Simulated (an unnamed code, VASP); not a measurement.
**One calculation of AlP, two programs**

```
CELL_PARAMETERS angstrom
0.00000 2.71683 2.71683
2.71683 0.00000 2.71683
2.71683 2.71683 0.00000
ATOMIC_POSITIONS crystal
Al 0.00000 0.00000 0.00000
P 0.25000 0.25000 0.25000
```

Alike in both runs: functional LDA; k mesh 8 × 8 × 8; occupations gaussian, width 0.02 eV; no spin polarisation.

The unnamed code relaxed the structure, and its values are those at the end. VASP's run is a single point on that final structure, the one shown.

```csv
,VASP,unnamed code
version,VASP 6.6.1,unnamed code
potentials or method,"VASP PAW LDA potentials, release 64 (Al, P), cutoff 500 eV","scalar-relativistic, plane waves, PAW"
valence electrons in the cell,8,8
```

```tsv
	VASP	unnamed code	unnamed code less VASP
gap on the k mesh at the Fermi level (eV)	1.41	1.42	+0.005
least direct gap on the mesh (eV)	3.24	3.23	-0.016
pressure (GPa)	0.1	0.0	-0.05
```

LDA's correlation is that of Perdew and Zunger in VASP and of Perdew and Wang (1992) in the unnamed code.

Run times:

|  | unnamed code | VASP |
| --- | --- | --- |
| wall time | 1.9 s | not given |
| run on | 2 threads | 1 core |
| processor | Intel Xeon 6975P-C (Granite Rapids) | Intel Xeon Platinum 8488C (Sapphire Rapids) |
| launch command | `dft run input.yaml --threads 2 --pin off --max-ram 5120MiB --backend cpu --events-out ev --progress --plain --runs-dir out` | `mpirun -np 1 vasp_std > vasp.out` |

Each run was timed once on a shared host, so it is rough. The unnamed code's time covers its whole relaxation, of 4 steps. The unnamed code was a development build. These times show the scale of the cost.
